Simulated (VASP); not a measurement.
# Pd (P6_3/mmc) in VASP: notebook, part 2 of 2

VASP 6.6.1. The steps go on from the part before.

## Step 3: Relaxation of cell and atoms, PBE, target pressure 0.67 GPa, at which the enthalpy is minimised

This run uses another cell than the first one, of 15.36 Å³/atom.

Contents of INCAR:

```
  ALGO = Normal
  EDIFF = 1E-7
  EDIFFG = -0.005
  ENCUT = 600
  GGA = PE
  IBRION = 2
  ISIF = 3
  ISMEAR = -1
  LASPH = True
  LCHARG = False
  LREAL = False
  LWAVE = False
  NELM = 60
  NSW = 32
  PREC = Accurate
  PSTRESS = 6.7
  SIGMA = 0.08
```

Contents of KPOINTS:

```
k-points
0
Gamma
  16 16 9
```

Contents of POSCAR:

```
Pd
1.0
    2.7708496918      0.0000000000      0.0000000000
   -1.3854248459      2.3996262232      0.0000000000
    0.0000000000      0.0000000000      4.6199137240
Pd
2
Direct
    0.3333333333      0.6666666667      0.2500000000
    0.6666666667      0.3333333333      0.7500000000
```

Potentials or basis: VASP PAW PBE potentials, release 64 (Pd).

On the command line:

```sh
$ cat potpaw_PBE.64/Pd/POTCAR > POTCAR
$ mpirun -np 1 vasp_std > vasp.out
```

OUTCAR:

```text
EDIFF = 1E-7
   EDIFFG = -0.005
   ENCUT = 600
   GGA = PE
   IBRION = 2
   ISIF = 3
   ISMEAR = -1
   LASPH = True
   LREAL = False
   NELM = 60
   NSW = 32
   PREC = Accurate
   PSTRESS = 6.7

 ion  position               nearest neighbor table
   1  0.333  0.667  0.250-   2 2.81   2 2.81   2 2.81   2 2.81   2 2.81   2 2.81
   2  0.667  0.333  0.750-   1 2.81   1 2.81   1 2.81   1 2.81   1 2.81   1 2.81

  LATTYP: Found a hexagonal cell.
 ALAT       =     2.7708496918
 C/A-ratio  =     1.6673274403

  Lattice vectors:

 A1 = (   2.7708496918,   0.0000000000,   0.0000000000)
 A2 = (  -1.3854248459,   2.3996262232,   0.0000000000)
 A3 = (   0.0000000000,   0.0000000000,   4.6199137240)

Analysis of symmetry for initial positions (statically):
=====================================================================
 Subroutine PRICEL returns:
 Original cell was already a primitive cell.

 Routine SETGRP: Setting up the symmetry group for a
 hexagonal supercell.

 Subroutine GETGRP returns: Found 24 space group operations
 (whereof 12 operations were pure point group operations)
 out of a pool of 24 trial point group operations.

The static configuration has the point symmetry D_3d.
 The point group associated with its full space group is D_6h.

Analysis of symmetry for dynamics (positions and initial velocities):
=====================================================================
 Subroutine PRICEL returns:
 Original cell was already a primitive cell.

 Routine SETGRP: Setting up the symmetry group for a
 hexagonal supercell.

 Subroutine GETGRP returns: Found 24 space group operations
 (whereof 12 operations were pure point group operations)
 out of a pool of 24 trial point group operations.

[... 134 lines left out ...]
  energy-cutoff  :      600.00
  volume of cell :       30.72
 maximum number of plane-waves:      1056
 NGX is ok and might be reduce to    24

--------------------------------------- Ionic step        1  -------------------------------------------

 number of electron      20.0000002 magnetization

 Free energy of the ion-electron system (eV)
  ---------------------------------------------------
  ext. energy  EPLUGINS =         0.00000000
  ---------------------------------------------------
  free energy    TOTEN  =       -10.42161965 eV

  energy without entropy =      -10.32343660  energy(sigma->0) =      -10.37252812

------------------------ aborting loop because EDIFF is reached ----------------------------------------

  FORCE on cell =-STRESS in cart. coord.  units (eV):
  Direction    XX          YY          ZZ          XY          YZ          ZX
  --------------------------------------------------------------------------------------
  -------------------------------------------------------------------------------------
  Total        0.0680367      0.0680367      0.0556670      0.0000000      0.0000000      0.0000000
  in kB        3.5486528      3.5486528      2.9034744      0.0000000      0.0000000      0.0000000
  external PRESSURE =      -3.3664067 kB  Pullay stress =       6.7000000 kB
[... 63 lines left out ...]
--------------------------------------- Ionic step        3  -------------------------------------------

 number of electron      20.0000001 magnetization

 Free energy of the ion-electron system (eV)
  ---------------------------------------------------
  ext. energy  EPLUGINS =         0.00000000
  ---------------------------------------------------
  free energy    TOTEN  =       -10.42142102 eV

  energy without entropy =      -10.32341118  energy(sigma->0) =      -10.37241610

 E-fermi :   9.1722     XC(G=0): -12.9441

 val. band max:        9.1720908177   @ k =   0.5000   0.0000   0.0000
 cond. band min:       9.1725160324   @ k =   0.3750   0.1250   0.1111
 fundamental gap:      0.0004252146
 Fermi energy:         9.1721755792

 k-point     1 :       0.0000    0.0000    0.0000
  band No.  band energies     occupation
      1       2.3023      2.00000
      2       4.1353      2.00000
      3       6.3743      2.00000
      4       6.5756      2.00000
      5       6.5756      2.00000
      6       6.9068      2.00000
      7       6.9068      2.00000
      8       7.5800      2.00000
      9       7.5800      2.00000
     10       8.9263      1.91156
     11       8.9263      1.91156
     12      10.0801      0.00002
     13      15.8688      0.00000
     14      26.2610      0.00000
[... 377 lines left out ...]
      1       5.0927      2.00000
      2       5.1405      2.00000
      3       5.1966      2.00000
      4       5.8303      2.00000
      5       6.3679      2.00000
      6       6.8782      2.00000
      7       7.0753      2.00000
      8       7.8602      2.00000
      9       8.9625      1.86438
     10       8.9626      1.86423
     11      10.2981      0.00000
     12      17.1429      0.00000
     13      17.5930      0.00000
     14      18.7615      0.00000

 [... further k-points ...]

------------------------ aborting loop because EDIFF is reached ----------------------------------------

  FORCE on cell =-STRESS in cart. coord.  units (eV):
  Direction    XX          YY          ZZ          XY          YZ          ZX
  --------------------------------------------------------------------------------------
  -------------------------------------------------------------------------------------
  Total        0.1340426      0.1340426      0.1242342     -0.0000000     -0.0000000      0.0000000
  in kB        7.0059682      7.0059682      6.4933156     -0.0000000     -0.0000000      0.0000000
  external PRESSURE =       0.1350840 kB  Pullay stress =       6.7000000 kB
[... 21 lines left out ...]
  energy  without entropy=      -10.3234111764  energy(sigma->0) =      -10.37241610

  enthalpy is  TOTEN    =       -10.2932323789 eV   P V=        0.1281886455

 reached required accuracy - stopping structural energy minimisation
```

OSZICAR:

```text
N       E                     dE             d eps       ncg     rms          rms(c)
DAV:   1     0.120047574267E+03    0.12005E+03   -0.11595E+04  4200   0.157E+03
DAV:   2    -0.909097852368E+01   -0.12914E+03   -0.12289E+03  4356   0.305E+02
[... 20 lines left out ...]
DAV:   1    -0.104232111779E+02   -0.22322E-02   -0.27078E-02  4236   0.190E+00    0.284E-01
DAV:   2    -0.104214292692E+02    0.17819E-02   -0.54319E-03  4248   0.815E-01    0.728E-02
DAV:   3    -0.104214231312E+02    0.61380E-05   -0.24693E-05  4608   0.466E-02    0.442E-02
DAV:   4    -0.104214205471E+02    0.25841E-05   -0.16346E-05  4572   0.349E-02    0.238E-03
DAV:   5    -0.104214208973E+02   -0.35013E-06   -0.32405E-07  5008   0.542E-03    0.116E-03
DAV:   6    -0.104214210066E+02   -0.10934E-06   -0.79135E-08  2664   0.298E-03    0.177E-04
DAV:   7    -0.104214210244E+02   -0.17794E-07   -0.37984E-09  2214   0.583E-04
   3 F= -.10293232E+02 E0= -.10244227E+02  d E =-.688097E-04
```

Wall time 6.2 min (1 thread of Intel Xeon 8259CL, shared host); peak memory 0.19 GiB.

What came out:

```
Free energy                                                : -10.4214 eV
Relaxed volume                                             : 15.33 Å³/atom
Relaxed cell                                               : a = 2.769 Å, b = 2.769 Å, c = 4.616 Å, α = 90.00°, β = 90.00°, γ = 120.00°
Space group after relaxing (to 0.1 Å)                      : P6_3/mmc (No. 194)
Energy change on relaxing (the run minimises the enthalpy) : +0.1 meV/atom
Ionic steps                                                : 3
Pressure after relaxing                                    : 0.7 GPa
Band gap on the k mesh                                     : zero (bands 10 and 11 overlap by 0.78 eV)
```

The path:
| step | energy change (eV) | largest force (eV/Å) | pressure (GPa) | volume (Å³) |
| --- | --- | --- | --- | --- |
| 1 | 0.0000 | 0.0000 | 0.33 | 30.72 |
| 2 | 0.0006 | 0.0000 | 1.12 | 30.57 |
| 3 | 0.0002 | 0.0000 | 0.68 | 30.65 |

Final structure:
```cif
data_structure
_symmetry_space_group_name_H-M 'P 1'
_symmetry_Int_Tables_number 1
_cell_length_a 2.7690
_cell_length_b 2.7690
_cell_length_c 4.6163
_cell_angle_alpha 90.000
_cell_angle_beta 90.000
_cell_angle_gamma 120.000
_cell_volume 30.65
loop_
_atom_site_label
_atom_site_type_symbol
_atom_site_fract_x
_atom_site_fract_y
_atom_site_fract_z
_atom_site_occupancy
Pd1 Pd 0.33333 0.66667 0.25000 1
Pd2 Pd 0.66667 0.33333 0.75000 1
```

Caveat: the cell is relaxed towards a set pressure, so the run minimises the enthalpy, not the energy.
